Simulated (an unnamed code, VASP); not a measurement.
InGa3N4: VASP beside the unnamed code

```xyz
8
Lattice="3.2642 0.0000 0.0000 -1.6321 2.8269 0.0000 0.0000 0.0000 10.7145" Properties=species:S:1:pos:R:3 pbc="T T T"
In    0.0000    0.0000   10.6915
Ga    1.6321    0.9423    2.7789
Ga    1.6321    0.9423    7.9074
Ga    0.0000    0.0000    5.3417
N     1.6321    0.9423    0.8556
N     1.6321    0.9423    5.9584
N     0.0000    0.0000    3.3934
N     0.0000    0.0000    8.5219
```

Alike in both runs: functional PBEsol; k mesh 12 × 12 × 4; occupations gaussian, width 0.02 eV; no spin polarisation.

The unnamed code relaxed the structure, and its values are those at the end. VASP's run is a single point on that final structure, the one shown.

|  | VASP | unnamed code |
| --- | --- | --- |
| version | VASP 6.6.1 | unnamed code |
| potentials or method | VASP PAW PBE potentials, release 64 (In_d, Ga_d, N) | scalar-relativistic, plane waves, PAW |
| plane-wave cutoff (eV) | 600 | 420 |
| valence electrons in the cell | 72 | 72 |

|  | VASP | unnamed code | unnamed code less VASP |
| --- | --- | --- | --- |
| gap on the k mesh at the Fermi level (eV) | 0.67 | 0.68 | +0.011 |
| least direct gap on the mesh (eV) | 0.67 | 0.68 | +0.011 |
| pressure (GPa) | -0.2 | 0.0 | +0.22 |
| rms of the force components (eV/Å) | 0.009 | 0.000 | -0.0088 |

VASP's potentials were made for PBE, not for PBEsol, and the unnamed code warns of the same on its side.

Run times:

- unnamed code: 16 s of wall time on 4 threads of an AMD EPYC 9R45 (Zen 5), started by `dft run input.yaml --threads 4 --pin off --max-ram 8192MiB --backend cpu --events-out ev --progress --plain --runs-dir out`.

Each run was timed once on a host shared with other jobs, which can slow it. The unnamed code's time covers its whole relaxation, of 7 steps. The unnamed code was a development build. These times show the scale of the cost.
